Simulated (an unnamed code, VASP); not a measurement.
One calculation of SnSe2, two programs

The input INCAR:

```
SYSTEM = SnSe2
PREC = Accurate
ENCUT = 400
EDIFF = 1E-6
ISMEAR = 0
SIGMA = 0.05
LREAL = .False.
LASPH = .True.
NELM = 120
ALGO = Normal
ISIF = 2
LWAVE = .False.
LCHARG = .True.
LDIPOL = .True.
IDIPOL = 3
DIPOL = 0.5 0.5 0.403
GGA = PE
IVDW = 12
LELF = .True.
LVHAR = .True.
LVACPOTAV = .True.
NBANDS = 64
GGA_COMPAT = .False.
NELMDL = -8
```

File KPOINTS:

```
Automatic mesh
0
Gamma
  3 3 1
  0 0 0
```

Contents of POSCAR:

```
SnSe2
1.0
    7.6780971925      0.0000000000      0.0000000000
   -3.8390485963      6.6494272215      0.0000000000
    0.0000000000      0.0000000000     23.7836039983
Se Sn
8 4
Direct
    0.3333333333      0.1666666667      0.3363661790
    0.3333333333      0.6666666667      0.3363661790
    0.8333333333      0.1666666667      0.3363661790
    0.8333333333      0.6666666667      0.3363661790
    0.1671038124      0.3336742328      0.4686239784
    0.1666404440      0.8333831088      0.4707935597
    0.6673381766      0.3342784454      0.4706445002
    0.6680423872      0.8333411784      0.4703769403
   -0.0023731432     -0.0047700128      0.4031032725
   -0.0021506033      0.5022845140      0.4033980913
    0.5002707839      0.0001720253      0.4040275199
    0.5048864323      0.5026728886      0.4031355679
```

Input for the unnamed code:

```yaml
crystal:
  lattice:
    - [7.6780971925, 0.0, 0.0]
    - [-3.8390485963, 6.6494272215, 0.0]
    - [0.0, 0.0, 23.7836039983]
  atoms:
    - { symbol: Se, position: [0.3333333333, 0.1666666667, 0.336366179] }
    - { symbol: Se, position: [0.3333333333, 0.6666666667, 0.336366179] }
    - { symbol: Se, position: [0.8333333333, 0.1666666667, 0.336366179] }
    - { symbol: Se, position: [0.8333333333, 0.6666666667, 0.336366179] }
    - { symbol: Sn, position: [-0.0023731432, -0.0047700128, 0.4031032725] }
    - { symbol: Sn, position: [-0.0021506033, 0.502284514, 0.4033980913] }
    - { symbol: Sn, position: [0.5002707839, 0.0001720253, 0.4040275199] }
    - { symbol: Sn, position: [0.5048864323, 0.5026728886, 0.4031355679] }
    - { symbol: Se, position: [0.1671038124, 0.3336742328, 0.4686239784] }
    - { symbol: Se, position: [0.166640444, 0.8333831088, 0.4707935597] }
    - { symbol: Se, position: [0.6673381766, 0.3342784454, 0.4706445002] }
    - { symbol: Se, position: [0.6680423872, 0.8333411784, 0.4703769403] }
basis:
  ecutwfc: 420
kpoints:
  mp_grid: { grid: [3, 3, 1] }
hamiltonian:
  xc: pbe
  dispersion: d3bj
scf:
  occupations: { method: gaussian, width: 0.05 }
output:
  forces: true
  eigenvalues: true
  write_density: true
  volumetric_format: npy
efield:
  axis: 3
  dipole_correction: true
  ramp_width: 0.04
```

Alike in both runs: task single point; functional PBE; dispersion D3(BJ); k mesh 3 × 3 × 1; occupations gaussian, width 0.05 eV; no spin polarisation.

```csv
,VASP,unnamed code
version,VASP 6.6.1,unnamed code
potentials or method,"VASP PAW PBE potentials, release 64 (Se, Sn_d)","scalar-relativistic, plane waves, PAW"
plane-wave cutoff (eV),400,420
valence electrons in the cell,104,184
```

VASP gave:

- gap on the k mesh at the Fermi level (eV): 0.77
- least direct gap on the mesh (eV): 0.84
- rms of the force components (eV/Å): 0.140

Task: What did the unnamed code give for the same quantities?

Result: gap on the k mesh at the Fermi level (eV): 0.77; least direct gap on the mesh (eV): 0.85; rms of the force components (eV/Å): 0.138.

VASP's potentials hold 104 valence electrons a cell and the unnamed code's 184, so a difference there can come from the potentials and not from the codes.

Run times:

|  | unnamed code | VASP |
| --- | --- | --- |
| wall time | 21 s | not given |
| run on | 4 threads | 1 core |
| processor | Arm Neoverse V2 | virtual AMD Turin |
| launch command | `dft run input.yaml --threads 4 --pin off --max-ram 10240MiB --backend cpu --events-out ev --progress --plain --runs-dir out` | `mpirun -np 1 vasp_std > vasp.out` |

Each run was timed once on a host shared with other jobs, which can slow it. A run may also have computed things that aren't shown. The unnamed code was a development build. These times show the scale of the cost.
